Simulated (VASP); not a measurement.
Wanted: the native input for a VASP 6.6.1 run.

| Item | Value |
| --- | --- |
| Task | single point |
| Functional | PBEsol |
| Potentials or basis | VASP PAW PBE potentials, release 64 (Cr_pv, N) |
| Cutoff | 520 eV |
| k mesh | 21 × 21 × 18 |
| Occupations | gaussian, width 0.15 eV |
| Spin | no spin polarisation |
| Dipole correction | no |
| Further INCAR settings | ALGO = Normal; EDIFF = 1e-06; NBANDS = 16 |

The structure of CrN lies in POSCAR:

```
CrN
1.0
    2.5381963840      0.0000000000      0.0000000000
   -1.2690981920      2.1981425483      0.0000000000
    0.0000000000      0.0000000000      2.4499959260
Cr N
1 1
Direct
    0.6666666667      0.3333333333      0.5000000000
    0.3333333333      0.6666666667      0.0000000000
```

This cell differs from its parent crystal: strain -0.050 along x and y, -0.050 along z.

One way to write it, as run:

INCAR

```
SYSTEM = CrN
  PREC = Accurate
  ENCUT = 520
  EDIFF = 1E-6
  ISMEAR = 0
  SIGMA = 0.15
  LREAL = .FALSE.
  LASPH = .TRUE.
  NELM = 60
  ALGO = Normal
  ISIF = 2
  LWAVE = .FALSE.
  LCHARG = .TRUE.
  GGA = PS
  LELF = .TRUE.
  LVHAR = .TRUE.
  NBANDS = 16
```

KPOINTS

```
regular mesh
0
G
  21 21 18
  0 0 0
```

Potentials or basis: VASP PAW PBE potentials, release 64 (Cr_pv, N).

Launch:

```sh
$ cat potpaw_PBE.64/Cr_pv/POTCAR potpaw_PBE.64/N/POTCAR > POTCAR
$ mpirun -np 1 vasp_std > vasp.out
```

It gave:

```json
{
 "Pressure": "70.6 GPa"
}
```

Caveat: the cell differs from its parent crystal (strain -0.050 along x and y, -0.050 along z); the PAW data sets were made with another functional, which shifts forces and pressure a little; the run has no spin polarisation.

Run time: 34 s on 1 thread of Intel(R) Xeon(R) 6975P-C (Granite Rapids) (shared host), peak memory 0.21 GiB.
